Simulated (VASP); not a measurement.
# Te2Mo in VASP: single point with PBE+D3(BJ)

Aim: the single point of Te2Mo with PBE+D3(BJ).

All numbers are computed with VASP 6.6.1; they aren't measurements. Logs are shortened: lines on timing, memory, paths and dates and some standing lists are left out, and cuts for length are marked.

## Step 1: The cell of the first run

The cell holds a slab with vacuum, 6 atoms: a = 3.504 Å, b = 3.504 Å, c = 24.768 Å, α = 90.00°, β = 90.00°, γ = 120.00°.

## Step 2: Single point, PBE+D3(BJ) (layers slid over each other)

Contents of INCAR:

```
ALGO = Normal
DIPOL = 0.5 0.5 0.402
EDIFF = 1E-6
ENCUT = 520
GGA = PE
IDIPOL = 3
ISIF = 2
ISMEAR = 0
IVDW = 12
LASPH = T
LCHARG = F
LDIPOL = T
LREAL = F
LWAVE = F
NBANDS = 35
NELM = 80
PREC = Accurate
SIGMA = 0.05
```

Contents of KPOINTS:

```
k-points
0
Gamma
  9 9 1
```

Contents of POSCAR:

```
Te2Mo
1.0
    3.5038816881      0.0000000000      0.0000000000
   -1.7519408440      3.0344505538      0.0000000000
    0.0000000000      0.0000000000     24.7677198395
Te Mo
4 2
Direct
    0.3333333333      0.6666666667      0.1816881017
    0.3333333333      0.6666666667      0.3284056818
    0.3333333333      1.1666666667      0.4749674171
    0.3333333333      1.1666666667      0.6216849972
    0.6666666667      0.3333333333      0.2550468917
    0.6666666667      0.8333333333      0.5483262072
```

Potentials or basis: VASP PAW PBE potentials, release 64 (Te, Mo_sv).

Command:

```
$ cat potpaw_PBE.64/Te/POTCAR potpaw_PBE.64/Mo_sv/POTCAR > POTCAR
$ mpirun -np 1 vasp_std > vasp.out
```

OUTCAR:

```text
EDIFF = 1E-6
   ENCUT = 520
   GGA = PE
   ISIF = 2
   ISMEAR = 0
   IVDW = 12
   LASPH = T
   LREAL = F
   NELM = 80
   PREC = Accurate
 IVDW          = 12

 ion  position               nearest neighbor table
   1  0.333  0.667  0.182-   5 2.72   5 2.72   5 2.72   2 3.63
   2  0.333  0.667  0.328-   5 2.72   5 2.72   5 2.72   1 3.63
   3  0.333  0.167  0.475-   6 2.72   6 2.72   6 2.72   4 3.63
   4  0.333  0.167  0.622-   6 2.72   6 2.72   6 2.72   3 3.63
   5  0.667  0.333  0.255-   1 2.72   1 2.72   1 2.72   2 2.72   2 2.72   2 2.72
   6  0.667  0.833  0.548-   4 2.72   4 2.72   4 2.72   3 2.72   3 2.72   3 2.72

  LATTYP: Found a hexagonal cell.
 ALAT       =     3.5038816881
 C/A-ratio  =     7.0686518679

  Lattice vectors:

 A1 = (   3.5038816881,   0.0000000000,   0.0000000000)
 A2 = (  -1.7519408440,   3.0344505538,   0.0000000000)
 A3 = (   0.0000000000,   0.0000000000,  24.7677198395)

Analysis of symmetry for initial positions (statically):
=====================================================================
 Subroutine PRICEL returns:
 Original cell was already a primitive cell.

 Routine SETGRP: Setting up the symmetry group for a
 hexagonal supercell.

 Subroutine GETGRP returns: Found  4 space group operations
 (whereof  2 operations were pure point group operations)
 out of a pool of 24 trial point group operations.

The static configuration has the point symmetry C_1h.
 The point group associated with its full space group is C_2v.

Analysis of symmetry for dynamics (positions and initial velocities):
=====================================================================
 Subroutine PRICEL returns:
 Original cell was already a primitive cell.

 Routine SETGRP: Setting up the symmetry group for a
 hexagonal supercell.

 Subroutine GETGRP returns: Found  4 space group operations
 (whereof  2 operations were pure point group operations)
 out of a pool of 24 trial point group operations.

The dynamic configuration has the point symmetry C_1h.
 The point group associated with its full space group is C_2v.

 Subroutine INISYM returns: Found  4 space group operations
 (whereof  2 operations are pure point group operations),
 and found     1 'primitive' translations

----------------------------------------------------------------------------------------

                                     Primitive cell

  volume of cell :     263.3392
[... 105 lines left out ...]
   TEBEG  =    0.0;   TEEND  =   0.0 temperature during run
   PSTRESS=    0.0 pullay stress
   NELECT =      52.0000    total number of electrons
   NUPDOWN=      -1.0000    fix difference up-down
   EMIN   =  10.00;   EMAX   =-10.00  energy-range for DOS
   EFERMI =   0.00;   METHOD = LEGACY
   ISMEAR =     0;   SIGMA  =   0.05  broadening in eV -4-tet -1-fermi 0-gaus
   EFERMI_NEDOS =   21; number of points for ismear=-14 and -15
   IALGO  =     38    algorithm
   IMIX   =      4    mixing-type and parameters
     AMIX     =   0.40;   BMIX     =  1.00
     AMIX_MAG =   1.60;   BMIX_MAG =  1.00
  volume/ion in A,a.u.               =      43.89       296.18
  Fermi-wavevector in a.u.,A,eV,Ry     =   0.953317  1.801508 12.365161  0.908814
  Thomas-Fermi vector in A             =   2.081961
   LORBIT       =      0    0 simple, 1 ext, 2 COOP (PROOUT), +10 PAW based schemes
   GGA     = PE    functional components
   LHFCALC =     F    Hartree Fock is set to
   AEXX    =    0.0000 exact exchange contribution
   IVDW    =    12    specifies the selected vdW correction
   LEPSILON=     F    determine dielectric tensor
   LRPA    =     F    only Hartree local field effects (RPA)
 non-spin polarized calculation
 Gauss-broadening in eV      SIGMA  =   0.05
  energy-cutoff  :      520.00
  volume of cell :      263.34
 maximum number of plane-waves:      7173
 NGX is ok and might be reduce to    28

 dipolmoment           0.000000      0.000000      0.000025 electrons x Angstroem

 number of electron      52.0000000 magnetization

 dipolmoment           0.000000      0.000000     -0.000000 electrons x Angstroem

 Free energy of the ion-electron system (eV)
  ---------------------------------------------------
  ext. energy  EPLUGINS =         0.00000000
  ---------------------------------------------------
  free energy    TOTEN  =       -35.99512552 eV

  energy without entropy =      -35.99512552  energy(sigma->0) =      -35.99512552

 E-fermi :   2.8803     XC(G=0):  -6.4164

 val. band max:        2.4790597157   @ k =   0.3333   0.3333   0.0000
 cond. band min:       3.5977434948   @ k =   0.2222   0.2222   0.0000
 fundamental gap:      1.1186837791
 Fermi energy:         2.8803337720

 k-point     1 :       0.0000    0.0000    0.0000
  band No.  band energies     occupation
      1     -58.1850      2.00000
      2     -58.1850      2.00000
      3     -32.3624      2.00000
      4     -32.3624      2.00000
      5     -32.2183      2.00000
      6     -32.2183      2.00000
[... 901 lines left out ...]
     34       6.3961      0.00000
     35       7.2672      0.00000

 [... further k-points ...]

------------------------ aborting loop because EDIFF is reached ----------------------------------------

 vacuum level on the upper side and lower side of the slab       (xc-potential included)        -0.165        -0.165

 Edisp (eV)   -2.75829

 E8    (eV) :    -1.3052

  FORCE on cell =-STRESS in cart. coord.  units (eV):
  Direction    XX          YY          ZZ          XY          YZ          ZX
  --------------------------------------------------------------------------------------
  -------------------------------------------------------------------------------------
  Total      -0.23479    -0.11233    -0.44261    -0.10605     0.00000     0.00000
  in kB      -1.42848    -0.68341    -2.69285    -0.64525     0.00000     0.00000
  external pressure =       -1.60 kB  Pullay stress =        0.00 kB

 VOLUME and BASIS-vectors are now :
 -----------------------------------------------------------------------------
  energy-cutoff  :      520.00
  volume of cell :      263.34
      direct lattice vectors                 reciprocal lattice vectors
     3.503881688  0.000000000  0.000000000     0.285397764  0.164774476  0.000000000
    -1.751940844  3.034450554  0.000000000     0.000000000  0.329548952  0.000000000
     0.000000000  0.000000000 24.767719839     0.000000000  0.000000000  0.040375134

 POSITION                                       TOTAL-FORCE (eV/Angst)
 -----------------------------------------------------------------------------------
     -0.00000      2.02297      4.50000         0.002735      0.001579      0.000351
     -0.00000      2.02297      8.13386        -0.002238     -0.001292      0.075154
      0.87597      0.50574     11.76386        -0.002238     -0.001292     -0.075154
      0.87597      0.50574     15.39772         0.002735      0.001579     -0.000351
      1.75194      1.01148      6.31693        -0.000496     -0.000287      0.014897
      0.87597      2.52871     13.58079        -0.000496     -0.000287     -0.014897
 -----------------------------------------------------------------------------------
    total drift:                                0.000585      0.000339      0.000014

  FREE ENERGIE OF THE ION-ELECTRON SYSTEM (eV)
  ---------------------------------------------------
  free  energy   TOTEN  =       -38.7534172240 eV

  energy  without entropy=      -38.7534172240  energy(sigma->0) =      -38.75341722

 vacuum level on the upper side and lower side of the slab         7.190         7.190
```

Run time: 4.5 min. Hardware: 1 thread of Intel Xeon 6975P-C (Granite Rapids), shared host; peak memory 0.47 GiB.

Results:

- Free energy: -38.7534 eV
- Largest force: 0.075 eV/Å
- Band gap on the k mesh: 1.12 eV (least direct gap 1.17 eV)
- Dispersion energy per atom: -0.460 eV

Forces in eV/Å, atoms in the order of the input:
```
Te   0.003  0.002  0.000
Te  -0.002 -0.001  0.075
Te  -0.002 -0.001 -0.075
Te   0.003  0.002  0.000
Mo   0.000  0.000  0.015
Mo   0.000  0.000 -0.015
```

Levels at points of the mesh, in eV from the valence-band top:
```tsv
k point	band 24	band 25	band 26	band 27	band 28	band 29
(0.00, 0.00, 0.00)	-0.83	-0.72	-0.15	3.10	3.16	3.20
```

Caveat: the cell differs from its parent crystal (layers slid over each other); spin-orbit coupling is left out, which moves the levels of the heavy elements.
